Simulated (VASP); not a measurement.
Runs of VASP 6.6.1 on Rh. The structure is that of space group I4/mmm (No. 139), or close to it. The cells are those of the table. 

```csv
cell,further INCAR settings,gap on the mesh (eV),pressure (GPa)
"a = 2.757, b = 2.757, c = 2.824 Å, angles 59.2, 59.2, 61.6°, 1 atom",ALGO = Fast; EDIFF = 1e-06; NBANDS = 14,none,-15.8
"a = 2.725, b = 2.725, c = 2.824 Å, angles 58.8, 58.8, 62.4°, 1 atom",ALGO = Fast; EDIFF = 1e-06; NBANDS = 14,none,(a)
"a = 2.657, b = 2.657, c = 2.756 Å, angles 58.8, 58.8, 62.5°, 1 atom",ALGO = Fast; EDIFF = 1e-07; NBANDS = 14,none,7.2
"a = 2.690, b = 2.690, c = 2.756 Å, angles 59.2, 59.2, 61.6°, 1 atom",ALGO = Fast; EDIFF = 1e-06; NBANDS = 14,none,-0.3
"a = 2.693, b = 2.693, c = 2.824 Å, angles 58.4, 58.4, 63.2°, 1 atom",ALGO = Fast; EDIFF = 1e-06; NBANDS = 14,none,(b)
```

Alike in all rows: task single point; level PBE; potentials or basis VASP PAW PBE potentials, release 64 (Rh_pv); no spin polarisation; k mesh 22 × 22 × 22; cutoff (eV) 520; smearing gaussian 0.15 eV.

**Question.** Estimate the missing entries.

**Answer.** (a) -10.8; (b) -4.8.

Caveats: the stress differs along the axes, from -19 to -10 GPa (at least some runs); the stress differs along the axes, from -15 to -2 GPa (at least some runs); the stress differs along the axes, from 2 to 19 GPa (at least some runs); the stress differs along the axes, from -4 to 7 GPa (at least some runs); the stress differs along the axes, from -11 to 8 GPa (at least some runs).

A k mesh can miss the band edges, and the runs leave out spin-orbit coupling on Rh.

A gap of «none» marks levels without a gap at the run's occupations.

Run times: 5 timed runs behind this (PBE single point) took 54 to 61 s of wall time each (median 57 s), on one MPI rank of Intel Xeon 6975P-C (Granite Rapids). Launch command: `mpirun -np 1 vasp_std > vasp.out`. The hosts were shared with other jobs, which can slow a run.
